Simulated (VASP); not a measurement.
Write the native input for VASP 6.6.1 that does the following.

```yaml
Task: single point
Functional: PBE
Potentials_or_basis: VASP PAW PBE potentials, release 64 (Be)
Cutoff: 520 eV
k_mesh: 13 × 13 × 8
Occupations: fermi-dirac, width 0.05 eV
Spin: no spin polarisation
Dipole_correction: no
Further_INCAR_settings: ALGO = Fast; EDIFF = 1e-06; NBANDS = 9
```

The structure of Be lies in POSCAR:

```
Be
1.0
    2.2853000000      0.0000000000      0.0000000000
   -1.1426500000      1.9791278553      0.0000000000
    0.0000000000      0.0000000000      3.5842000000
Be
2
Direct
    0.6882380000      0.3384440000      0.7501790000
    0.3173940000      0.6567560000      0.2585440000
```

This cell differs from its parent crystal: atoms moved at random.

One way to write it, as run:

INCAR

```
SYSTEM = Be
ALGO = Fast
EDIFF = 1E-6
ENCUT = 520
GGA = PE
ISIF = 2
ISMEAR = -1
LASPH = .True.
LCHARG = .False.
LREAL = .False.
LWAVE = .False.
NBANDS = 9
NELM = 100
PREC = Accurate
SIGMA = 0.05
```

KPOINTS

```
k-points
0
Gamma
  13 13 8
  0 0 0
```

Potentials or basis: VASP PAW PBE potentials, release 64 (Be).

Launch:

```console
$ cat potpaw_PBE.64/Be/POTCAR > POTCAR
$ mpirun -np 1 vasp_std > vasp.out
```

It gave:

```yaml
Pressure: -2.5 GPa
Largest_force: 0.362 eV/Å
Band_gap_on_the_k_mesh: zero (bands 2 and 3 overlap by 1.68 eV)
```

Caveat: the cell differs from its parent crystal (atoms moved at random).

Run time: 57 s on 1 thread of Intel(R) Xeon(R) Platinum 8488C (Sapphire Rapids) (shared host), peak memory 0.19 GiB.
